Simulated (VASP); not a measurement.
# O (Fm-3m) in VASP: notebook

The runs below take O through single point, relaxation of cell and atoms, with PBE.

All numbers are computed with VASP 6.6.1; they aren't measurements. Logs are shortened: lines on timing, memory, paths and dates and some standing lists are left out, and cuts for length are marked.

## Step 1: The cell of the first run

The structure is cubic, space group Fm-3m (No. 225). Conventional cell: a = 3.194 Å, b = 3.194 Å, c = 3.194 Å, α = 90.00°, β = 90.00°, γ = 90.00°. O (site symmetry m-3m) has 12 O at 2.26 Å within 3.0 Å.

## Step 2: Single point, PBE (volume scaled by 1.02)

INCAR reads:

```
PREC = Accurate
ENCUT = 520
EDIFF = 1E-6
ISMEAR = -1
SIGMA = 0.03
LREAL = F
LASPH = T
NELM = 100
ALGO = Normal
ISIF = 2
LWAVE = F
LCHARG = F
GGA = PE
NBANDS = 9
```

KPOINTS reads:

```
Automatic mesh
0
Gamma
  16 16 16
```

POSCAR reads:

```
O
1.0
    0.0000000000      1.5967551540      1.5967551540
    1.5967551540      0.0000000000      1.5967551540
    1.5967551540      1.5967551540      0.0000000000
O
1
Direct
    0.0000000000      0.0000000000      0.0000000000
```

Potentials or basis: VASP PAW PBE potentials, release 64 (O).

Run with:

```bash
$ cat potpaw_PBE.64/O/POTCAR > POTCAR
$ mpirun -np 1 vasp_std > vasp.out
```

OUTCAR:

```text
PREC = Accurate
   ENCUT = 520
   EDIFF = 1E-6
   ISMEAR = -1
   LREAL = F
   LASPH = T
   NELM = 100
   ISIF = 2
   GGA = PE

 ion  position               nearest neighbor table
   1  0.000  0.000  0.000-

  LATTYP: Found a face centered cubic cell.
 ALAT       =     3.1935103080

  Lattice vectors:

 A1 = (   0.0000000000,   1.5967551540,   1.5967551540)
 A2 = (   1.5967551540,   0.0000000000,   1.5967551540)
 A3 = (   1.5967551540,   1.5967551540,   0.0000000000)

Analysis of symmetry for initial positions (statically):
=====================================================================
 Subroutine PRICEL returns:
 Original cell was already a primitive cell.

 Routine SETGRP: Setting up the symmetry group for a
 face centered cubic supercell.

 Subroutine GETGRP returns: Found 48 space group operations
 (whereof 48 operations were pure point group operations)
 out of a pool of 48 trial point group operations.

The static configuration has the point symmetry O_h .

Analysis of symmetry for dynamics (positions and initial velocities):
=====================================================================
 Subroutine PRICEL returns:
 Original cell was already a primitive cell.

 Routine SETGRP: Setting up the symmetry group for a
 face centered cubic supercell.

 Subroutine GETGRP returns: Found 48 space group operations
 (whereof 48 operations were pure point group operations)
 out of a pool of 48 trial point group operations.

The dynamic configuration has the point symmetry O_h .

 Subroutine INISYM returns: Found 48 space group operations
 (whereof 48 operations are pure point group operations),
 and found     1 'primitive' translations

----------------------------------------------------------------------------------------

                                     Primitive cell

  volume of cell :       8.1423

  direct lattice vectors                    reciprocal lattice vectors
     0.000000000  1.596755154  1.596755154    -0.313135047  0.313135047  0.313135047
     1.596755154  0.000000000  1.596755154     0.313135047 -0.313135047  0.313135047
     1.596755154  1.596755154  0.000000000     0.313135047  0.313135047 -0.313135047

  length of vectors
     2.258152795  2.258152795  2.258152795     0.542365811  0.542365811  0.542365811

  position of ions in fractional coordinates (direct lattice)
     0.000000000  0.000000000  0.000000000

  ion indices of the primitive-cell ions
   primitive index   ion index
                 1           1

----------------------------------------------------------------------------------------

 KPOINTS: Automatic mesh

Automatic generation of k-mesh.
 Grid dimensions read from file:
 generate k-points for:   16   16   16

 Generating k-lattice:

  Cartesian coordinates                     Fractional coordinates (reciprocal lattice)
    -0.019570940  0.019570940  0.019570940     0.062500000  0.000000000  0.000000000
     0.019570940 -0.019570940  0.019570940     0.000000000  0.062500000  0.000000000
     0.019570940  0.019570940 -0.019570940     0.000000000  0.000000000  0.062500000

  Length of vectors
     0.033897863  0.033897863  0.033897863

  Shift w.r.t. Gamma in fractional coordinates (k-lattice)
     0.000000000  0.000000000  0.000000000

 Subroutine IBZKPT returns following result:
 ===========================================

 Found    145 irreducible k-points:

 Following reciprocal coordinates:
            Coordinates               Weight
  0.000000  0.000000  0.000000      1.000000
  0.062500  0.000000  0.000000      8.000000
  0.125000  0.000000  0.000000      8.000000
  0.187500  0.000000  0.000000      8.000000
  0.250000  0.000000  0.000000      8.000000
  0.312500  0.000000  0.000000      8.000000
[... 16 lines left out ...]
 -0.125000  0.062500  0.000000     24.000000
 -0.062500  0.062500  0.000000     12.000000
 [... further k-points ...]
   k-points           NKPTS =    145   k-points in BZ     NKDIM =    145   number of bands    NBANDS=      9
   number of dos      NEDOS =    301   number of ions     NIONS =      1
   total plane-waves  NPLWV =   5832
   dimension x,y,z NGX =    18 NGY =   18 NGZ =   18
   dimension x,y,z NGXF=    36 NGYF=   36 NGZF=   36
   ions per type =               1
   NGX,Y,Z   is equivalent  to a cutoff of  13.25, 13.25, 13.25 a.u.
   NGXF,Y,Z  is equivalent  to a cutoff of  26.50, 26.50, 26.50 a.u.
 SYSTEM =  unknown system
   PREC   = accura    normal or accurate (medium, high low for compatibility)
   ISTART =      0    job   : 0-new  1-cont  2-samecut
   ICHARG =      2    charge: 1-file 2-atom 10-const
   ISPIN  =      1    spin polarized calculation?
   LNONCOLLINEAR =      F non collinear calculations
   LSORBIT =      F    spin-orbit coupling
   LASPH  =      T    aspherical Exc in radial PAW
   ENCUT  =  520.0 eV  38.22 Ry    6.18 a.u.   4.20  4.20  4.20*2*pi/ulx,y,z
   NELM   =    100;   NELMIN=  2; NELMDL= -5     # of ELM steps
   EDIFF  = 0.1E-05   stopping-criterion for ELM
   LREAL  =      F    real-space projection
   EDIFFG = 0.1E-04   stopping-criterion for IOM
   NSW    =      0    number of steps for IOM
   IBRION =     -1    ionic relax: 0-MD 1-quasi-New 2-CG
   NFREE  =      0    steps in history (QN), initial steepest desc. (CG)
   ISIF   =      2    stress and relaxation
   ISYM   =      2    0-nonsym 1-usesym 2-fastsym
   POTIM  = 0.5000    time-step for ionic-motion
   TEBEG  =    0.0;   TEEND  =   0.0 temperature during run
   PSTRESS=    0.0 pullay stress
   NELECT =       6.0000    total number of electrons
   NUPDOWN=      -1.0000    fix difference up-down
   EMIN   =  10.00;   EMAX   =-10.00  energy-range for DOS
   EFERMI =   0.00;   METHOD = LEGACY
   ISMEAR =    -1;   SIGMA  =   0.03  broadening in eV -4-tet -1-fermi 0-gaus
   EFERMI_NEDOS =   21; number of points for ismear=-14 and -15
   IALGO  =     38    algorithm
   IMIX   =      4    mixing-type and parameters
     AMIX     =   0.40;   BMIX     =  1.00
     AMIX_MAG =   1.60;   BMIX_MAG =  1.00
  volume/ion in A,a.u.               =       8.14        54.95
  Fermi-wavevector in a.u.,A,eV,Ry     =   1.478689  2.794318 29.749437  2.186522
  Thomas-Fermi vector in A             =   2.592939
   LORBIT       =      0    0 simple, 1 ext, 2 COOP (PROOUT), +10 PAW based schemes
   GGA     = PE    functional components
   LHFCALC =     F    Hartree Fock is set to
   AEXX    =    0.0000 exact exchange contribution
   IVDW    =     0    specifies the selected vdW correction
   LEPSILON=     F    determine dielectric tensor
   LRPA    =     F    only Hartree local field effects (RPA)
 non-spin polarized calculation
  energy-cutoff  :      520.00
  volume of cell :        8.14
 maximum number of plane-waves:       229
 NGX is ok and might be reduce to    18
   NGX =  9   NGY =  9   NGZ =  9

 number of electron       6.0000003 magnetization

 Free energy of the ion-electron system (eV)
  ---------------------------------------------------
  ext. energy  EPLUGINS =         0.00000000
  ---------------------------------------------------
  free energy    TOTEN  =        -2.28856944 eV

  energy without entropy =       -2.28540062  energy(sigma->0) =       -2.28698503

 E-fermi :   1.6738     XC(G=0): -11.9692

 val. band max:        1.6706489748   @ k =  -0.3750   0.1250   0.0000
 cond. band min:       1.6767975298   @ k =   0.3125   0.3125   0.0000
 fundamental gap:      0.0061485550
 Fermi energy:         1.6737554770

 k-point     1 :       0.0000    0.0000    0.0000
  band No.  band energies     occupation
      1     -19.2036      2.00000
      2       3.4669      0.00000
      3       3.4669      0.00000
      4       3.4669      0.00000
      5      19.5822      0.00000
      6      36.0014      0.00000
      7      36.0014      0.00000
      8      36.0014      0.00000
      9      40.6380      0.00000

 k-point     2 :       0.0625    0.0000    0.0000
  band No.  band energies     occupation
      1     -19.0945      2.00000
      2       3.1588      0.00000
      3       3.4357      0.00000
      4       3.4357      0.00000
      5      19.7934      0.00000
      6      34.4966      0.00000
      7      36.1330      0.00000
      8      36.1330      0.00000
      9      42.3084      0.00000

 k-point     3 :       0.1250    0.0000    0.0000
  band No.  band energies     occupation
      1     -18.7734      2.00000
      2       2.2956      0.00000
      3       3.3468      0.00000
      4       3.3468      0.00000
      5      20.3611      0.00000
      6      32.1661      0.00000
      7      36.4014      0.00000
      8      36.4014      0.00000
      9      43.7006      0.00000

 k-point     4 :       0.1875    0.0000    0.0000
  band No.  band energies     occupation
      1     -18.2558      2.00000
      2       1.0267      2.00000
      3       3.2171      0.00000
      4       3.2171      0.00000
      5      21.1308      0.00000
      6      30.1014      0.00000
      7      36.4158      0.00000
      8      36.4158      0.00000
      9      42.5073      0.00000

 k-point     5 :       0.2500    0.0000    0.0000
  band No.  band energies     occupation
      1     -17.5740      2.00000
      2      -0.4715      2.00000
      3       3.0685      0.00000
      4       3.0685      0.00000
      5      21.9196      0.00000
      6      28.4793      0.00000
      7      35.8708      0.00000
      8      35.8708      0.00000
      9      41.1859      0.00000

 k-point     6 :       0.3125    0.0000    0.0000
  band No.  band energies     occupation
      1     -16.7856      2.00000
      2      -2.0178      2.00000
      3       2.9248      0.00000
      4       2.9248      0.00000
      5      22.5558      0.00000
      6      27.3418      0.00000
      7      35.0453      0.00000
      8      35.0453      0.00000
      9      40.2421      0.00000
[... 169 lines left out ...]
 k-point    21 :      -0.2500    0.0625    0.0000
  band No.  band energies     occupation
      1     -17.2346      2.00000
      2      -0.9748      2.00000
      3       2.6549      0.00000
      4       3.1230      0.00000
      5      22.2864      0.00000
      6      28.0037      0.00000
      7      34.1730      0.00000
      8      35.9195      0.00000
      9      42.2567      0.00000

 k-point    22 :      -0.1875    0.0625    0.0000
  band No.  band energies     occupation
      1     -17.9550      2.00000
      2       0.5129      2.00000
      3       2.8325      0.00000
      4       3.2726      0.00000
      5      21.5327      0.00000
      6      29.3981      0.00000
      7      35.0225      0.00000
      8      36.8098      0.00000
      9      40.9899      0.00000

 k-point    23 :      -0.1250    0.0625    0.0000
  band No.  band energies     occupation
      1     -18.5284      2.00000
      2       1.8165      0.01699
      3       3.0329      0.00000
      4       3.3865      0.00000
      5      20.7525      0.00000
      6      31.1517      0.00000
      7      35.6987      0.00000
      8      36.9111      0.00000
      9      41.3747      0.00000

 k-point    24 :      -0.0625    0.0625    0.0000
  band No.  band energies     occupation
      1     -18.9150      2.00000
      2       2.7457      0.00000
      3       3.2464      0.00000
      4       3.4448      0.00000
      5      20.1207      0.00000
      6      33.0716      0.00000
      7      36.0213      0.00000
      8      36.4525      0.00000
      9      43.1866      0.00000

 [... further k-points ...]
[... 5 lines left out ...]
  --------------------------------------------------------------------------------------
  -------------------------------------------------------------------------------------
  Total       -0.1570905     -0.1570905     -0.1570905      0.0000000      0.0000000     -0.0000000
  in kB      -30.9111838    -30.9111838    -30.9111838      0.0000000      0.0000000     -0.0000000
  external PRESSURE =     -30.9111838 kB  Pullay stress =       0.0000000 kB

 VOLUME and BASIS-vectors are now :
 -----------------------------------------------------------------------------
  energy-cutoff  :      520.00
  volume of cell :        8.14
      direct lattice vectors                 reciprocal lattice vectors
     0.000000000  1.596755154  1.596755154    -0.313135047  0.313135047  0.313135047
     1.596755154  0.000000000  1.596755154     0.313135047 -0.313135047  0.313135047
     1.596755154  1.596755154  0.000000000     0.313135047  0.313135047 -0.313135047

 POSITION                                       TOTAL-FORCE (eV/Angst)
 -----------------------------------------------------------------------------------
      0.00000      0.00000      0.00000         0.000000      0.000000      0.000000
 -----------------------------------------------------------------------------------
    total drift:                               -0.000000     -0.000000      0.000000

  FREE ENERGIE OF THE ION-ELECTRON SYSTEM (eV)
  ---------------------------------------------------
  free  energy   TOTEN  =        -2.2885694389 eV

  energy  without entropy=       -2.2854006178  energy(sigma->0) =       -2.28698503
```

It took 5.1 s on 1 thread of AMD EPYC 9R14 (Zen 4), shared host; peak memory 0.09 GiB.

What came out:

* Free energy: -2.2886 eV
* Pressure: -3.1 GPa
* Band gap on the k mesh: zero (band 3 reaches 3.47 eV, above the bottom of band 4 at 0.22 eV)

Caveat: the cell differs from its parent crystal (volume scaled by 1.02).

## Step 3: Single point, PBE (volume scaled by 1.04)

INCAR reads:

```
PREC = Accurate ; ENCUT = 520
EDIFF = 1E-6 ; ISMEAR = -1
SIGMA = 0.03 ; LREAL = F
LASPH = T ; NELM = 80
ALGO = Normal ; ISIF = 2
LWAVE = F ; LCHARG = F
GGA = PE ; NBANDS = 9
```

KPOINTS is that of step 2.

POSCAR reads:

```
O
1.0
    0.0000000000      1.6071239845      1.6071239845
    1.6071239845      0.0000000000      1.6071239845
    1.6071239845      1.6071239845      0.0000000000
O
1
Direct
    0.0000000000      0.0000000000      0.0000000000
```

Potentials or basis: VASP PAW PBE potentials, release 64 (O).

Run with:

```bash
$ cat potpaw_PBE.64/O/POTCAR > POTCAR
$ mpirun -np 1 vasp_std > vasp.out
```

OUTCAR:

```text
PREC = Accurate
   ENCUT = 520
   EDIFF = 1E-6
   ISMEAR = -1
   LREAL = F
   LASPH = T
   NELM = 80
   ISIF = 2
   GGA = PE

 ion  position               nearest neighbor table
   1  0.000  0.000  0.000-

  LATTYP: Found a face centered cubic cell.
 ALAT       =     3.2142479690

  Lattice vectors:

 A1 = (   0.0000000000,   1.6071239845,   1.6071239845)
 A2 = (   1.6071239845,   0.0000000000,   1.6071239845)
 A3 = (   1.6071239845,   1.6071239845,   0.0000000000)

Analysis of symmetry for initial positions (statically):
[... 456 lines left out ...]
      1     -18.9584      2.00000
      2       2.4759      0.00000
      3       2.9702      0.00000
      4       3.1621      0.00000
      5      19.5655      0.00000
      6      32.6324      0.00000
      7      35.5399      0.00000
      8      35.9748      0.00000
      9      42.6209      0.00000

 [... further k-points ...]
[... 5 lines left out ...]
  --------------------------------------------------------------------------------------
  -------------------------------------------------------------------------------------
  Total       -0.2827166     -0.2827166     -0.2827166     -0.0000000      0.0000000      0.0000000
  in kB      -54.5611847    -54.5611847    -54.5611847     -0.0000000      0.0000000      0.0000000
  external PRESSURE =     -54.5611847 kB  Pullay stress =       0.0000000 kB

 VOLUME and BASIS-vectors are now :
 -----------------------------------------------------------------------------
  energy-cutoff  :      520.00
  volume of cell :        8.30
      direct lattice vectors                 reciprocal lattice vectors
     0.000000000  1.607123985  1.607123985    -0.311114765  0.311114765  0.311114765
     1.607123985  0.000000000  1.607123985     0.311114765 -0.311114765  0.311114765
     1.607123985  1.607123985  0.000000000     0.311114765  0.311114765 -0.311114765

 POSITION                                       TOTAL-FORCE (eV/Angst)
 -----------------------------------------------------------------------------------
      0.00000      0.00000      0.00000        -0.000000     -0.000000      0.000000
 -----------------------------------------------------------------------------------
    total drift:                               -0.000000     -0.000000      0.000000

  FREE ENERGIE OF THE ION-ELECTRON SYSTEM (eV)
  ---------------------------------------------------
  free  energy   TOTEN  =        -2.2847647404 eV

  energy  without entropy=       -2.2815018671  energy(sigma->0) =       -2.28313330
```

Run time: 5 s. Hardware: 1 thread of AMD EPYC 9R14 (Zen 4), shared host; peak memory 0.09 GiB.

Results:

| Property | Result |
| --- | --- |
| Free energy | -2.2848 eV |
| Pressure | -5.5 GPa |
| Band gap on the k mesh | zero (band 3 reaches 3.18 eV, above the bottom of band 4 at 0.04 eV) |

Caveat: the cell differs from its parent crystal (volume scaled by 1.04).

## Step 4: Single point, PBE

This run uses another cell than the first one, of 7.98 Å³/atom, 0.980 times its volume.

INCAR reads:

```
SYSTEM = O
ALGO = Normal
EDIFF = 1E-6
ENCUT = 600
GGA = PE
GGA_COMPAT = .False.
ISIF = 2
ISMEAR = -1
LASPH = .True.
LCHARG = .True.
LELF = .True.
LREAL = .False.
LVHAR = .True.
LWAVE = .False.
NBANDS = 9
NELM = 120
PREC = Accurate
SIGMA = 0.03
```

KPOINTS reads:

```
k-points
0
Gamma
  16 16 16
  0 0 0
```

POSCAR reads:

```
O
1.0
    0.0000000000      1.5862498817      1.5862498817
    1.5862498817      0.0000000000      1.5862498817
    1.5862498817      1.5862498817      0.0000000000
O
1
Direct
    0.0000000000      0.0000000000      0.0000000000
```

Run with:

```bash
$ cat potpaw_PBE.64/O/POTCAR > POTCAR
$ mpirun -np 1 vasp_std > vasp.out
```

It took 9.8 s on 1 thread of Intel Xeon 8259CL, shared host; peak memory 0.12 GiB.

Results (log left out):

| Property | Result |
| --- | --- |
| Free energy | -2.2898 eV |
| Pressure | -0.4 GPa |
| Band gap on the k mesh | zero (band 3 reaches 3.76 eV, above the bottom of band 4 at 0.41 eV) |

Levels at points of the mesh, in eV from the Fermi level:
```csv
k point,band 1,band 2,band 3,band 4,band 5,band 6,band 7
"(0.00, 0.00, 0.00)",-21.08,1.85,1.85,1.85,18.25,34.57,34.57
"(0.50, 0.00, 0.00)",-16.86,-6.66,1.06,1.06,21.63,24.92,32.19
"(0.50, 0.50, 0.00)",-15.45,-5.61,-0.73,-0.73,17.12,21.90,29.42
```

[end of part 1 of 2]
